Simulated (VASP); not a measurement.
A run of VASP 6.6.1 is set up as follows.

POSCAR

```
MgI2
1.0
    4.1400000000      0.0000000000      0.0000000000
   -2.0700000000      3.5853451717      0.0000000000
    0.0000000000      0.0000000000      6.8800000000
Mg I
1 2
Direct
   -0.0200000000     -0.0100000000      0.0075000000
    0.3533333333      0.6766666667      0.2425000000
    0.6666666667      0.3333333333      0.7500000000
```

INCAR.step1

```
ALGO = Normal
EDIFF = 1E-4
ENCUT = 520
GGA = PE
ISMEAR = -1
LASPH = T
LCHARG = F
LREAL = F
LWAVE = T
NBANDS = 15
NELM = 100
PREC = Accurate
SIGMA = 0.03
```

Contents of INCAR.step2:

```
ALGO = Normal
EDIFF = 1E-8
ENCUT = 520
ISIF = 2
ISMEAR = -1
ISTART = 1
LASPH = T
LCHARG = F
LEFG = T
LMIXTAU = T
LREAL = F
LWAVE = F
METAGGA = R2SCAN
NBANDS = 15
NELM = 100
PREC = Accurate
SIGMA = 0.03
```

KPOINTS

```
k-points
0
Gamma
  7 7 4
```

Potentials or basis: VASP PAW PBE potentials, release 64 (Mg, I).

The run is started by

```bash
$ cat potpaw_PBE.64/Mg/POTCAR potpaw_PBE.64/I/POTCAR > POTCAR
$ cp INCAR.step1 INCAR
$ mpirun -np 1 vasp_std > vasp.out
$ cp INCAR.step2 INCAR
$ mpirun -np 1 vasp_std > vasp.out
```

What does it give for the largest force?

0.584 eV/Å.

Predict the pressure.

0.6 GPa.

Estimate the band gap on the k mesh.

4.04 eV (least direct gap 4.40 eV).

Stress tensor (GPa, compression positive):
```
 0.86  0.19 -0.53
 0.19  0.63 -0.31
-0.53 -0.31  0.27
```

Caveat: the cell differs from its parent crystal (shortest bond scaled by 0.94); without QUAD_EFG the Cq values of the log hold for a quadrupole moment of 1 mb, not for the nuclei; the PAW data sets were made with another functional, which shifts forces and pressure a little; spin-orbit coupling is left out, which moves the levels of the heavy elements. A k mesh can miss the band edges.

The VASP run behind this (3 atoms in its input) took 6.4 min of wall time on one MPI rank of Intel Xeon Platinum 8488C (Sapphire Rapids). The host was shared with other jobs.
